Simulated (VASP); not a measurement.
# Al7BN8 (Cm) in VASP: single point with PBEsol

Aim: the single point of Al7BN8 with PBEsol.

Everything below comes from runs of VASP 6.6.1. Logs are shortened: lines on timing, memory, paths and dates and some standing lists are left out, and cuts for length are marked.

### Step 1. The cell of the first run

Symmetry: Cm, No. 8, monoclinic system. The conventional cell has a = 9.772 Å, b = 6.098 Å, c = 7.188 Å, α = 90.00°, β = 132.65°, γ = 90.00°. B (site symmetry m) has 4 N at 1.68 to 1.87 Å within 2.2 Å. Al (site symmetry 1) has 4 N at 1.80 to 2.05 Å within 2.4 Å. Al (site symmetry m) has 4 N at 1.80 to 2.02 Å within 2.4 Å. Within 2.4 Å of Al (site symmetry 1) lie 4 N at 1.80 to 2.08 Å. Al (site symmetry m) has 4 N at 1.79 to 2.07 Å within 2.4 Å. Within 2.4 Å of Al (site symmetry m) lie 4 N at 1.82 to 2.05 Å. Within 2.4 Å of N (site symmetry m) lie 3 Al at 1.83 Å and 1 B at 1.87 Å. Within 2.4 Å of N (site symmetry m) lie 4 Al at 1.79 to 2.02 Å.

### Step 2. Single point, PBEsol (atoms moved along the polar distortion)

Contents of INCAR:

```
SYSTEM = Al7BN8
ALGO = Normal
EDIFF = 1E-6
ENCUT = 600
GGA = PS
GGA_COMPAT = .FALSE.
ISIF = 2
ISMEAR = 0
LASPH = .TRUE.
LCHARG = .FALSE.
LREAL = .FALSE.
LWAVE = .FALSE.
NBANDS = 46
NELM = 120
PREC = Accurate
SIGMA = 0.01
```

Contents of KPOINTS:

```
k-points
0
G
  8 8 8
  0 0 0
```

Contents of POSCAR:

```
Al7BN8
1.0
    3.0489059900     -0.0073791820      4.8861350928
    3.0489059900      0.0073791820     -4.8861350928
   -3.0489059900      5.2868381528     -0.0079587275
B Al N
1 7 8
Direct
    0.1611739617      0.1721392497      0.3333132085
    0.1541763612      0.1710532300      0.8328848533
    0.6590216512      0.6766888364      0.3357104846
    0.6618316263      0.6787084951      0.8328848533
    0.0742089107      0.5935430354      0.1700973713
    0.5765543329      0.0958884576      0.1700973713
    0.0771001005      0.5847353409      0.6618354444
    0.5679155062      0.0964667107      0.6643822198
    0.3514974174      0.9797647036      0.3312621179
    0.8653970067      0.4690115434      0.3344085470
    0.3655553078      0.9621274912      0.8340756621
    0.8719481738      0.4685203573      0.8340756621
    0.2763245509      0.3702359558      0.1781984941
    0.2796777914      0.3644870271      0.6441648215
    0.8079625353      0.9018739401      0.1781984941
    0.7776547660      0.8867556258      0.6644103948
```

Potentials or basis: VASP PAW PBE potentials, release 64 (B, Al, N).

Run with:

```
> cat potpaw_PBE.64/B/POTCAR potpaw_PBE.64/Al/POTCAR potpaw_PBE.64/N/POTCAR > POTCAR
> mpirun -np 1 vasp_std > vasp.out
```

OUTCAR:

```text
SYSTEM = Al7BN8
   EDIFF = 1E-6
   ENCUT = 600
   GGA = PS
   ISIF = 2
   ISMEAR = 0
   LASPH = .TRUE.
   LREAL = .FALSE.
   NELM = 120
   PREC = Accurate

 ion  position               nearest neighbor table
   1  0.161  0.172  0.333-  14 1.68  13 1.70  15 1.70   9 1.87
   2  0.154  0.171  0.833-  16 1.80  13 1.87  14 1.87  11 2.05   8 2.98   7 2.99   4 3.00   6 3.01
                             3 3.03   5 3.04   7 3.05   8 3.05   3 3.08   4 3.10
   3  0.659  0.677  0.336-  16 1.80  15 1.86  13 1.86  10 2.02   5 3.00   6 3.00   6 3.02   5 3.02
                             7 3.03   4 3.03   2 3.03   8 3.05   4 3.08   2 3.08
   4  0.662  0.679  0.833-  16 1.80  15 1.87  14 1.87  12 2.05   8 2.98   7 2.99   2 3.00   5 3.01
                             3 3.03   6 3.04   7 3.05   8 3.05   3 3.08   2 3.10
   5  0.074  0.594  0.170-  10 1.80  12 1.82   9 1.83  13 2.08   3 3.00   4 3.01   7 3.01   3 3.02
                             8 3.03   6 3.03   2 3.04   6 3.06   8 3.07   7 3.09
   6  0.577  0.096  0.170-  10 1.80  11 1.82   9 1.83  15 2.08   3 3.00   2 3.01   7 3.01   3 3.02
                             8 3.03   5 3.03   4 3.04   5 3.06   8 3.07   7 3.09
   7  0.077  0.585  0.662-  10 1.79  12 1.81  11 1.81  14 2.07   2 2.99   4 2.99   6 3.01   5 3.01
                             3 3.03   4 3.05   2 3.05   8 3.05   8 3.05   5 3.09   6 3.09
   8  0.568  0.096  0.664-  11 1.82  12 1.82   9 1.83  16 2.05   2 2.98   4 2.98   6 3.03   5 3.03
                             3 3.05   4 3.05   2 3.05   7 3.05   7 3.05   5 3.07   6 3.07
   9  0.351  0.980  0.331-   8 1.83   6 1.83   5 1.83   1 1.87
  10  0.865  0.469  0.334-   7 1.79   5 1.80   6 1.80   3 2.02
  11  0.366  0.962  0.834-   7 1.81   6 1.82   8 1.82   2 2.05
  12  0.872  0.469  0.834-   7 1.81   5 1.82   8 1.82   4 2.05
  13  0.276  0.370  0.178-   1 1.70   3 1.86   2 1.87   5 2.08
  14  0.280  0.364  0.644-   1 1.68   2 1.87   4 1.87   7 2.07
  15  0.808  0.902  0.178-   1 1.70   3 1.86   4 1.87   6 2.08
  16  0.778  0.887  0.664-   3 1.80   4 1.80   2 1.80   8 2.05

  LATTYP: Found a base centered monoclinic cell.
 ALAT       =     9.7722813298
 B/A-ratio  =     0.6239906296
 C/A-ratio  =     0.7355637069
 COS(beta)  =    -0.6775328086

  Lattice vectors:

 A1 = (   3.0489059900,   0.0073791820,  -4.8861350928)
 A2 = (  -3.0489059900,   0.0073791820,  -4.8861350928)
 A3 = (   0.0000000000,   5.2794589708,   4.8781763653)

Analysis of symmetry for initial positions (statically):
=====================================================================
 Subroutine PRICEL returns:
 Original cell was already a primitive cell.

 Routine SETGRP: Setting up the symmetry group for a
 base centered monoclinic supercell.

 Subroutine GETGRP returns: Found  2 space group operations
 (whereof  2 operations were pure point group operations)
 out of a pool of  4 trial point group operations.

The static configuration has the point symmetry C_1h.

Analysis of symmetry for dynamics (positions and initial velocities):
=====================================================================
 Subroutine PRICEL returns:
 Original cell was already a primitive cell.

 Routine SETGRP: Setting up the symmetry group for a
 base centered monoclinic supercell.

 Subroutine GETGRP returns: Found  2 space group operations
 (whereof  2 operations were pure point group operations)
 out of a pool of  4 trial point group operations.

The dynamic configuration has the point symmetry C_1h.

 Subroutine INISYM returns: Found  2 space group operations
 (whereof  2 operations are pure point group operations),
 and found     1 'primitive' translations

----------------------------------------------------------------------------------------

                                     Primitive cell

  volume of cell :     157.5196

  direct lattice vectors                    reciprocal lattice vectors
     3.048905990 -0.007379182  4.886135093     0.163993249  0.094728748  0.102473430
     3.048905990  0.007379182 -4.886135093     0.163993249  0.094420654 -0.102187771
    -3.048905990  5.286838153 -0.007958728     0.000000000  0.189149402  0.000285659

  length of vectors
     5.759357458  5.759357458  6.102995062     0.215332592  0.215061354  0.189149617

  position of ions in fractional coordinates (direct lattice)
     0.161173962  0.172139250  0.333313209
     0.154176361  0.171053230  0.832884853
     0.659021651  0.676688836  0.335710485
     0.661831626  0.678708495  0.832884853
     0.074208911  0.593543035  0.170097371
     0.576554333  0.095888458  0.170097371
[... 8 lines left out ...]
     0.807962535  0.901873940  0.178198494
     0.777654766  0.886755626  0.664410395

  ion indices of the primitive-cell ions
   primitive index   ion index
                 1           1
                 2           2
                 3           3
                 4           4
                 5           5
                 6           6
[... 8 lines left out ...]
                15          15
                16          16

----------------------------------------------------------------------------------------

 KPOINTS: k-points

Automatic generation of k-mesh.
 Grid dimensions read from file:
 generate k-points for:    8    8    8

 Generating k-lattice:

  Cartesian coordinates                     Fractional coordinates (reciprocal lattice)
     0.020499156  0.011841093  0.012809179     0.125000000  0.000000000 -0.000000000
     0.020499156  0.011802582 -0.012773471     0.000000000  0.125000000 -0.000000000
     0.000000000  0.023643675  0.000035707     0.000000000 -0.000000000  0.125000000

  Length of vectors
     0.026916574  0.026882669  0.023643702

  Shift w.r.t. Gamma in fractional coordinates (k-lattice)
     0.000000000  0.000000000  0.000000000

 Subroutine IBZKPT returns following result:
 ===========================================

 Found    150 irreducible k-points:

 Following reciprocal coordinates:
            Coordinates               Weight
  0.000000  0.000000  0.000000      1.000000
  0.125000  0.000000  0.000000      4.000000
  0.250000  0.000000  0.000000      4.000000
  0.375000 -0.000000  0.000000      4.000000
  0.500000  0.000000  0.000000      2.000000
  0.000000  0.125000  0.000000      4.000000
[... 16 lines left out ...]
  0.125000  0.375000  0.000000      4.000000
  0.250000  0.375000  0.000000      4.000000
 [... further k-points ...]
   k-points           NKPTS =    150   k-points in BZ     NKDIM =    150   number of bands    NBANDS=     46
   number of dos      NEDOS =    301   number of ions     NIONS =     16
   total plane-waves  NPLWV = 115200
   dimension x,y,z NGX =    48 NGY =   48 NGZ =   50
   dimension x,y,z NGXF=    96 NGYF=   96 NGZF=  100
   ions per type =               1   7   8
   NGX,Y,Z   is equivalent  to a cutoff of  13.86, 13.86, 13.62 a.u.
   NGXF,Y,Z  is equivalent  to a cutoff of  27.71, 27.71, 27.24 a.u.
 SYSTEM =  Al7BN8
   PREC   = accura    normal or accurate (medium, high low for compatibility)
   ISTART =      0    job   : 0-new  1-cont  2-samecut
   ICHARG =      2    charge: 1-file 2-atom 10-const
   ISPIN  =      1    spin polarized calculation?
   LNONCOLLINEAR =      F non collinear calculations
   LSORBIT =      F    spin-orbit coupling
   LASPH  =      T    aspherical Exc in radial PAW
   ENCUT  =  600.0 eV  44.10 Ry    6.64 a.u.  11.50 11.50 12.19*2*pi/ulx,y,z
   NELM   =    120;   NELMIN=  2; NELMDL= -5     # of ELM steps
   EDIFF  = 0.1E-05   stopping-criterion for ELM
   LREAL  =      F    real-space projection
   EDIFFG = 0.1E-04   stopping-criterion for IOM
   NSW    =      0    number of steps for IOM
   IBRION =     -1    ionic relax: 0-MD 1-quasi-New 2-CG
   NFREE  =      0    steps in history (QN), initial steepest desc. (CG)
   ISIF   =      2    stress and relaxation
   ISYM   =      2    0-nonsym 1-usesym 2-fastsym
   POTIM  = 0.5000    time-step for ionic-motion
   TEBEG  =    0.0;   TEEND  =   0.0 temperature during run
   PSTRESS=    0.0 pullay stress
   NELECT =      64.0000    total number of electrons
   NUPDOWN=      -1.0000    fix difference up-down
   EMIN   =  10.00;   EMAX   =-10.00  energy-range for DOS
   EFERMI =   0.00;   METHOD = LEGACY
   ISMEAR =     0;   SIGMA  =   0.01  broadening in eV -4-tet -1-fermi 0-gaus
   EFERMI_NEDOS =   21; number of points for ismear=-14 and -15
   IALGO  =     38    algorithm
   IMIX   =      4    mixing-type and parameters
     AMIX     =   0.40;   BMIX     =  1.00
     AMIX_MAG =   1.60;   BMIX_MAG =  1.00
  volume/ion in A,a.u.               =       9.84        66.44
  Fermi-wavevector in a.u.,A,eV,Ry     =   1.212523  2.291336 20.003448  1.470212
  Thomas-Fermi vector in A             =   2.348004
   LORBIT       =      0    0 simple, 1 ext, 2 COOP (PROOUT), +10 PAW based schemes
   GGA     = PS    functional components
   LHFCALC =     F    Hartree Fock is set to
   AEXX    =    0.0000 exact exchange contribution
   IVDW    =     0    specifies the selected vdW correction
   LEPSILON=     F    determine dielectric tensor
   LRPA    =     F    only Hartree local field effects (RPA)
 non-spin polarized calculation
 Gauss-broadening in eV      SIGMA  =   0.01
  energy-cutoff  :      600.00
  volume of cell :      157.52
 maximum number of plane-waves:      5280
 NGX is ok and might be reduce to    48

 number of electron      64.0000000 magnetization

 Free energy of the ion-electron system (eV)
  ---------------------------------------------------
  ext. energy  EPLUGINS =         0.00000000
  ---------------------------------------------------
  free energy    TOTEN  =      -124.69784915 eV

  energy without entropy =     -124.69784915  energy(sigma->0) =     -124.69784915

 E-fermi :   6.8545     XC(G=0): -11.2827

 val. band max:        6.7990211904   @ k =   0.0000   0.0000   0.0000
 cond. band min:       9.9443038648   @ k =   0.0000   0.0000   0.0000
 fundamental gap:      3.1452826743
 Fermi energy:         6.8545166416

 k-point     1 :       0.0000    0.0000    0.0000
  band No.  band energies     occupation
      1      -9.4573      2.00000
      2      -7.2997      2.00000
      3      -7.0785      2.00000
      4      -6.9040      2.00000
      5      -6.8198      2.00000
      6      -6.7886      2.00000
[... 1117 lines left out ...]
     43      14.9741      0.00000
     44      15.1120      0.00000

 [... further k-points ...]

 [bands above 44 left out]

------------------------ aborting loop because EDIFF is reached ----------------------------------------

  FORCE on cell =-STRESS in cart. coord.  units (eV):
  Direction    XX          YY          ZZ          XY          YZ          ZX
  --------------------------------------------------------------------------------------
  -------------------------------------------------------------------------------------
  Total        7.9503593      8.0524336     -8.7574539     -0.0000000      0.1501867      0.0000000
  in kB       80.8654134     81.9036412    -89.0746073     -0.0000000      1.5275926      0.0000000
  external PRESSURE =      24.5648158 kB  Pullay stress =       0.0000000 kB

 VOLUME and BASIS-vectors are now :
 -----------------------------------------------------------------------------
  energy-cutoff  :      600.00
  volume of cell :      157.52
      direct lattice vectors                 reciprocal lattice vectors
     3.048905990 -0.007379182  4.886135093     0.163993249  0.094728748  0.102473430
     3.048905990  0.007379182 -4.886135093     0.163993249  0.094420654 -0.102187771
    -3.048905990  5.286838153 -0.007958728     0.000000000  0.189149402  0.000285659

 POSITION                                       TOTAL-FORCE (eV/Angst)
 -----------------------------------------------------------------------------------
      0.00000      1.76225     -0.05623        -0.000000     -0.046069      1.162503
     -1.54779      4.40345     -0.08909        -0.000203     -0.002756      1.370044
      3.04891      1.77498     -0.08900         0.000000      0.007353      1.832323
      1.54779      4.40345     -0.08909         0.000203     -0.002756      1.370044
      1.51730      0.90311     -2.53889         0.055795      0.035179      1.224600
      1.53160      0.89573      2.34724        -0.055795      0.035179      1.224600
[... 8 lines left out ...]
      4.66982      0.94280     -0.46028         1.371686      0.772867     -1.061172
      3.04891      3.51344     -0.53837        -0.000000      0.029062     -1.571592
 -----------------------------------------------------------------------------------
    total drift:                               -0.000011      0.000186     -0.001805

  FREE ENERGIE OF THE ION-ELECTRON SYSTEM (eV)
  ---------------------------------------------------
  free  energy   TOTEN  =      -124.6978491519 eV

  energy  without entropy=     -124.6978491519  energy(sigma->0) =     -124.69784915
```

Wall time 44 min (1 thread of Intel Xeon 8259CL, shared host); peak memory 1 GiB.

What came out:

```yaml
Free_energy: -124.6978 eV
Pressure: 2.5 GPa
Largest_force: 1.899 eV/Å
Band_gap_on_the_k_mesh: 3.15 eV
```

Forces on the atoms (eV/Å):
```
B    0.000 -0.046  1.163
Al   0.000 -0.003  1.370
Al   0.000  0.007  1.832
Al   0.000 -0.003  1.370
Al   0.056  0.035  1.225
Al  -0.056  0.035  1.225
Al   0.000  0.006  1.369
Al   0.000 -0.036  1.315
N    0.000 -0.043 -1.554
N    0.000 -0.091 -1.897
N    0.070  0.039 -1.355
N   -0.070  0.039 -1.355
N   -1.372  0.773 -1.061
N    0.000 -1.516 -1.013
N    1.372  0.773 -1.061
N    0.000  0.029 -1.572
```

Stress tensor (GPa, compression positive):
```
 8.09  0.00  0.00
 0.00  8.19  0.15
 0.00  0.15 -8.91
```

Levels at points of the mesh, in eV from the valence-band top:
```csv
k point,band 29,band 30,band 31,band 32,band 33,band 34,band 35,band 36
"(0.00, 0.00, 0.00)",-1.49,-1.03,-1.01,0.00,3.15,4.09,4.57,4.79
"(0.50, 0.00, 0.00)",-1.35,-1.19,-0.97,-0.86,4.37,5.41,5.66,5.84
"(0.00, 0.50, 0.00)",-1.31,-1.21,-1.05,-0.79,4.51,5.42,5.70,6.01
"(0.50, 0.50, 0.00)",-1.37,-1.36,-1.36,-1.33,3.58,4.65,5.26,5.36
"(0.00, 0.00, 0.50)",-1.20,-1.17,-0.67,-0.47,4.23,5.27,5.93,6.04
"(0.50, 0.50, 0.50)",-1.82,-1.73,-1.71,-1.62,4.50,5.36,5.61,5.95
```

Caveat: the cell differs from its parent crystal (atoms moved along the polar distortion); the stress differs along the axes, from -9 to 8 GPa; the PAW data sets were made with another functional, which shifts forces and pressure a little. A k mesh can miss the band edges.
